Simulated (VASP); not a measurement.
# CBr2 (P-3m1) in VASP: single point with PBE

Aim: the single point of CBr2 with PBE.

Program: VASP 6.6.1. These are calculated values, not measurements. Logs are shortened: lines on timing, memory, paths and dates and some standing lists are left out, and cuts for length are marked.

## 1. The cell of the first run

Symmetry: P-3m1, No. 164, trigonal system. The conventional cell has a = 3.816 Å, b = 3.816 Å, c = 5.845 Å, α = 90.00°, β = 90.00°, γ = 120.00°. C (site symmetry -3m) has 6 Br at 2.69 Å within 3.6 Å. Br (site symmetry 3m) has 3 C at 2.69 Å and 3 Br at 3.52 Å within 3.6 Å.

## 2. Single point, PBE

File POSCAR:

```
CBr2
1.0
    3.8161620000      0.0000000000      0.0000000000
   -1.9080810000      3.3048970000      0.0000000000
    0.0000000000      0.0000000000      5.8453050000
C Br
1 2
Direct
    0.0000000000      0.0000000000      0.0000000000
    0.3333300000      0.6666700000      0.2650000000
    0.6666700000      0.3333300000      0.7350000000
```

File INCAR.step1:

```
SYSTEM = CBr2
ALGO = Normal ; EDIFF = 1E-6
ENCUT = 520 ; GGA = PE
GGA_COMPAT = .FALSE. ; ISIF = 2
ISMEAR = -1 ; LASPH = .TRUE.
LCHARG = .TRUE. ; LORBIT = 11
LREAL = .FALSE. ; LWAVE = .FALSE.
NBANDS = 16 ; NEDOS = 2001
NELM = 120 ; PREC = Accurate
SIGMA = 0.1
```

File KPOINTS.step1:

```
k-points
0
G
  8 8 5
  0 0 0
```

File INCAR.step2:

```
SYSTEM = CBr2
ALGO = Normal ; EDIFF = 1E-6
ENCUT = 520 ; GGA = PE
GGA_COMPAT = .FALSE. ; ICHARG = 11
ISIF = 2 ; ISMEAR = -5
LASPH = .TRUE. ; LCHARG = .FALSE.
LORBIT = 10 ; LREAL = .FALSE.
LWAVE = .FALSE. ; NBANDS = 16
NEDOS = 1001 ; NELM = 120
PREC = Accurate ; SIGMA = 0.1
```

File KPOINTS.step2:

```
k-points
0
G
  12 12 8
  0 0 0
```

Potentials or basis: VASP PAW PBE potentials, release 64 (C, Br).

Run with:

```console
cat potpaw_PBE.64/C/POTCAR potpaw_PBE.64/Br/POTCAR > POTCAR
cp INCAR.step1 INCAR
cp KPOINTS.step1 KPOINTS
mpirun -np 1 vasp_std > vasp.out
cp INCAR.step2 INCAR
cp KPOINTS.step2 KPOINTS
mpirun -np 1 vasp_std > vasp.out
```

OUTCAR:

```text
SYSTEM = CBr2
   EDIFF = 1E-6
   ENCUT = 520
   GGA = PE
   ICHARG = 11
   ISIF = 2
   ISMEAR = -5
   LASPH = .TRUE.
   LORBIT = 10
   LREAL = .FALSE.
   NELM = 120
   PREC = Accurate

 ion  position               nearest neighbor table
   1  0.000  0.000  0.000-
   2  0.333  0.667  0.265-
   3  0.667  0.333  0.735-

  LATTYP: Found a hexagonal cell.
 ALAT       =     3.8161620000
 C/A-ratio  =     1.5317234960

  Lattice vectors:

 A1 = (   3.8161620000,   0.0000000000,   0.0000000000)
 A2 = (  -1.9080810000,   3.3048970000,   0.0000000000)
 A3 = (   0.0000000000,   0.0000000000,   5.8453050000)

Analysis of symmetry for initial positions (statically):
=====================================================================
 Subroutine PRICEL returns:
 Original cell was already a primitive cell.

 Routine SETGRP: Setting up the symmetry group for a
 hexagonal supercell.

 Subroutine GETGRP returns: Found  4 space group operations
 (whereof  4 operations were pure point group operations)
 out of a pool of 24 trial point group operations.

The static configuration has the point symmetry C_2h.

Analysis of symmetry for dynamics (positions and initial velocities):
=====================================================================
 Subroutine PRICEL returns:
 Original cell was already a primitive cell.

 Routine SETGRP: Setting up the symmetry group for a
 hexagonal supercell.

 Subroutine GETGRP returns: Found  4 space group operations
 (whereof  4 operations were pure point group operations)
 out of a pool of 24 trial point group operations.

The dynamic configuration has the point symmetry C_2h.

 Subroutine INISYM returns: Found  4 space group operations
 (whereof  4 operations are pure point group operations),
 and found     1 'primitive' translations

----------------------------------------------------------------------------------------

                                     Primitive cell

  volume of cell :      73.7211

  direct lattice vectors                    reciprocal lattice vectors
     3.816162000  0.000000000  0.000000000     0.262043383  0.151290645  0.000000000
    -1.908081000  3.304897000  0.000000000     0.000000000  0.302581291  0.000000000
     0.000000000  0.000000000  5.845305000     0.000000000  0.000000000  0.171077472
[... 93 lines left out ...]
   NFREE  =      0    steps in history (QN), initial steepest desc. (CG)
   ISIF   =      2    stress and relaxation
   ISYM   =      2    0-nonsym 1-usesym 2-fastsym
   POTIM  = 0.5000    time-step for ionic-motion
   TEBEG  =    0.0;   TEEND  =   0.0 temperature during run
   PSTRESS=    0.0 pullay stress
   NELECT =      18.0000    total number of electrons
   NUPDOWN=      -1.0000    fix difference up-down
   EMIN   =  10.00;   EMAX   =-10.00  energy-range for DOS
   EFERMI =   0.00;   METHOD = LEGACY
   ISMEAR =    -5;   SIGMA  =   0.10  broadening in eV -4-tet -1-fermi 0-gaus
   EFERMI_NEDOS =   21; number of points for ismear=-14 and -15
   IALGO  =     38    algorithm
   IMIX   =      4    mixing-type and parameters
     AMIX     =   0.40;   BMIX     =  1.00
     AMIX_MAG =   1.60;   BMIX_MAG =  1.00
  volume/ion in A,a.u.               =      24.57       165.83
  Fermi-wavevector in a.u.,A,eV,Ry     =   1.023218  1.933602 14.244973  1.046976
  Thomas-Fermi vector in A             =   2.156940
   LORBIT       =     10    0 simple, 1 ext, 2 COOP (PROOUT), +10 PAW based schemes
   GGA     = PE    functional components
   LHFCALC =     F    Hartree Fock is set to
   AEXX    =    0.0000 exact exchange contribution
   IVDW    =     0    specifies the selected vdW correction
   LEPSILON=     F    determine dielectric tensor
   LRPA    =     F    only Hartree local field effects (RPA)
 non-spin polarized calculation
 Fermi weights with tetrahedron method with Bloechl corrections
  energy-cutoff  :      520.00
  volume of cell :       73.72
 maximum number of plane-waves:      2010

 number of electron      18.0000001 magnetization

 Free energy of the ion-electron system (eV)
  ---------------------------------------------------
  ext. energy  EPLUGINS =         0.00000000
  ---------------------------------------------------
  free energy    TOTEN  =        -7.59465482 eV

  energy without entropy =       -7.59465482  energy(sigma->0) =       -7.59465482

 E-fermi :   0.3489     XC(G=0):  -8.7738

 val. band max:        0.3392149258   @ k =   0.0000   0.0000   0.5000
 cond. band min:       1.4284121380   @ k =   0.0000   0.0000   0.5000
 fundamental gap:      1.0891972122
 Fermi energy:         0.3488522354

 k-point     1 :       0.0000    0.0000    0.0000
  band No.  band energies     occupation
      1     -14.0991      2.00000
      2     -13.0995      2.00000
      3      -7.7176      2.00000
      4      -1.3459      2.00000
      5      -0.5835      2.00000
      6      -0.5834      2.00000
[... 433 lines left out ...]
      3      -8.0389      2.00000
      4      -2.8648      2.00000
      5      -2.4097      2.00000
      6      -1.7958      2.00000
[... 8 lines left out ...]
     15      10.9365      0.00000
     16      12.6582      0.00000

 [... further k-points ...]

------------------------ aborting loop because EDIFF is reached ----------------------------------------

  FORCE on cell =-STRESS in cart. coord.  units (eV):
  Direction    XX          YY          ZZ          XY          YZ          ZX
  --------------------------------------------------------------------------------------
  -------------------------------------------------------------------------------------
  Total       -3.3437156     -3.3437066     -2.8034693      0.0000144     -0.0000537      0.0000930
  in kB      -72.6688019    -72.6686069    -60.9276576      0.0003122     -0.0011667      0.0020209
  external PRESSURE =     -68.7550221 kB  Pullay stress =       0.0000000 kB

 VOLUME and BASIS-vectors are now :
 -----------------------------------------------------------------------------
  energy-cutoff  :      520.00
  volume of cell :       73.72
      direct lattice vectors                 reciprocal lattice vectors
     3.816162000  0.000000000  0.000000000     0.262043383  0.151290645  0.000000000
    -1.908081000  3.304897000  0.000000000     0.000000000  0.302581291  0.000000000
     0.000000000  0.000000000  5.845305000     0.000000000  0.000000000  0.171077472

 POSITION                                       TOTAL-FORCE (eV/Angst)
 -----------------------------------------------------------------------------------
      0.00000      0.00000      0.00000         0.000000      0.000000      0.000000
     -0.00002      2.20328      1.54901         0.000041     -0.000023     -1.313903
      1.90810      1.10162      4.29630        -0.000041      0.000023      1.313903
 -----------------------------------------------------------------------------------
    total drift:                                0.000000     -0.000000      0.000000

  FREE ENERGIE OF THE ION-ELECTRON SYSTEM (eV)
  ---------------------------------------------------
  free  energy   TOTEN  =        -7.5946548191 eV

  energy  without entropy=       -7.5946548191  energy(sigma->0) =       -7.59465482

 total charge

# of ion       s       p       d       tot
------------------------------------------
    1        1.121   0.791   0.000   1.912
    2        1.634   3.059   0.014   4.707
    3        1.634   3.059   0.014   4.707
--------------------------------------------------
tot          4.390   6.908   0.028  11.325
```

OSZICAR.step1:

```text
N       E                     dE             d eps       ncg     rms          rms(c)
DAV:   1     0.830676180394E+02    0.83068E+02   -0.75738E+03  2976   0.962E+02
DAV:   2    -0.274868968018E+01   -0.85816E+02   -0.81643E+02  4080   0.161E+02
DAV:   3    -0.771578915400E+01   -0.49671E+01   -0.49449E+01  3600   0.433E+01
DAV:   4    -0.775399204478E+01   -0.38203E-01   -0.38196E-01  4064   0.455E+00
DAV:   5    -0.775432154205E+01   -0.32950E-03   -0.32949E-03  3736   0.415E-01    0.454E+00
DAV:   6    -0.769840114018E+01    0.55920E-01   -0.43982E-01  3000   0.477E+00    0.328E+00
DAV:   7    -0.759470144843E+01    0.10370E+00   -0.12640E-01  3624   0.282E+00    0.171E+00
DAV:   8    -0.759434908576E+01    0.35236E-03   -0.26395E-02  3664   0.104E+00    0.526E-01
DAV:   9    -0.759458026304E+01   -0.23118E-03   -0.20472E-03  3976   0.271E-01    0.249E-01
DAV:  10    -0.759456191695E+01    0.18346E-04   -0.94610E-04  3216   0.197E-01    0.629E-02
DAV:  11    -0.759446316467E+01    0.98752E-04   -0.15272E-04  3448   0.866E-02    0.187E-02
DAV:  12    -0.759446563248E+01   -0.24678E-05   -0.14059E-05  3912   0.220E-02    0.106E-02
DAV:  13    -0.759446402349E+01    0.16090E-05   -0.18971E-06  3632   0.100E-02    0.319E-03
DAV:  14    -0.759446395259E+01    0.70895E-07   -0.13137E-06  2824   0.661E-03
   1 F= -.75944640E+01 E0= -.75942794E+01  d E =-.369143E-03
```

It took 3.7 min on 1 thread of Intel Xeon 8481C, shared host; peak memory 0.44 GiB.

Results:

| Item | Value |
| --- | --- |
| Valence electrons inside the program's atomic spheres | C 1.91; Br 4.71 |
